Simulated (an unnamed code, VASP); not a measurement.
**Two plane-wave programs on SiW2**

```
W Si
1.0
    -2.98828    2.98828    2.46386
     2.98828   -2.98828    2.46386
     2.98828    2.98828   -2.46386
W Si
4 2
Direct
  0.65941 0.84059 0.50000
  0.84059 0.34059 0.18118
  0.34059 0.15941 0.50000
  0.15941 0.65941 0.81882
  0.25000 0.25000 0.00000
  0.75000 0.75000 0.00000
```

Alike in both runs: functional PBE; k mesh 10 × 10 × 10; occupations gaussian, width 0.1 eV; no spin polarisation.

The unnamed code relaxed the structure, and its values are those at the end. VASP's run is a single point on that final structure, the one shown.

|  | VASP | unnamed code |
| --- | --- | --- |
| version | VASP 6.6.1 | unnamed code |
| potentials or method | VASP PAW PBE potentials, release 64 (W_sv, Si), cutoff 520 eV | scalar-relativistic, plane waves, PAW |
| valence electrons in the cell | 64 | 64 |

```tsv
	VASP	unnamed code	unnamed code less VASP
gap on the k mesh at the Fermi level (eV)	none	none	-
pressure (GPa)	0.2	0.0	-0.19
rms of the force components (eV/Å)	0.001	0.006	+0.0050
```

A gap of «none» marks a metal or a gap that the smearing closes.

Spin-orbit coupling is off throughout.

How long it took:

|  | unnamed code | VASP |
| --- | --- | --- |
| wall time | 70 s | not given |
| run on | 1 thread | 1 core |
| processor | Intel Xeon Platinum 8488C (Sapphire Rapids) | Intel Xeon 8259CL |
| launch command | `dft run input.yaml --threads 1 --pin off --max-ram 2560MiB --backend cpu --events-out ev --progress --plain --runs-dir out` | `mpirun -np 1 vasp_std > vasp.out` |

Each time is that of a single run on a shared host, so it is rough. The unnamed code's time covers its whole relaxation, of 5 steps. The unnamed code was a development build. These times show the scale of the cost.
